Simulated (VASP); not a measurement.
# CaF3: single point with LDA

The system is CaF3.

```
Ca F
1.0
    -1.89941    1.89941    3.22268
     1.89941   -1.89941    3.22268
     1.89941    1.89941   -3.22268
Ca F
1 3
Direct
  0.00000 0.00000 0.00000
  0.75000 0.25000 0.50000
  0.25658 0.75000 0.50658
  0.50000 0.50000 0.00000
```

```json
{
  "Program": "VASP 6.6.1",
  "Task": "single point",
  "Functional": "LDA",
  "Potentials or basis": "VASP PAW LDA potentials, release 64 (Ca_sv, F)",
  "Cutoff": "520 eV",
  "k mesh": "9 × 9 × 9",
  "Occupations": "fermi-dirac, width 0.1 eV",
  "Spin": "no spin polarisation",
  "Dipole correction": "no",
  "Further INCAR settings": "ALGO = Normal; EDIFF = 1e-06; NBANDS = 24"
}
```

```json
{
  "Pressure": "-8.8 GPa",
  "Largest force": "0.019 eV/Å",
  "Band gap on the k mesh": "zero (an odd number of electrons rules out a gap without spin polarisation)"
}
```

Forces in eV/Å, atoms in the order of the input:
```
Ca   0.000  0.007  0.001
F    0.000  0.011  0.000
F    0.000 -0.019 -0.002
F    0.000  0.001  0.000
```

Stress tensor (GPa, compression positive):
```
-8.31  0.00  0.00
 0.00 -8.31  0.01
 0.00  0.01 -9.68
```

Levels at points of the mesh, in eV from the Fermi level:
| k point | band 12 | band 13 | band 14 | band 15 | band 16 | band 17 | band 18 | band 19 | band 20 | band 21 |
| --- | --- | --- | --- | --- | --- | --- | --- | --- | --- | --- |
| (0.00, 0.00, 0.00) | -1.66 | -1.66 | -0.10 | -0.04 | -0.03 | 7.84 | 8.51 | 8.72 | 9.32 | 10.09 |

Run time: 2.5 min on 1 thread of Intel(R) Xeon(R) 6975P-C (Granite Rapids) (shared host), peak memory 0.3 GiB.

Caveat: the cell stands under tension; an odd number of electrons without spin polarisation forces a metal; a magnetic or distorted state may lie lower.
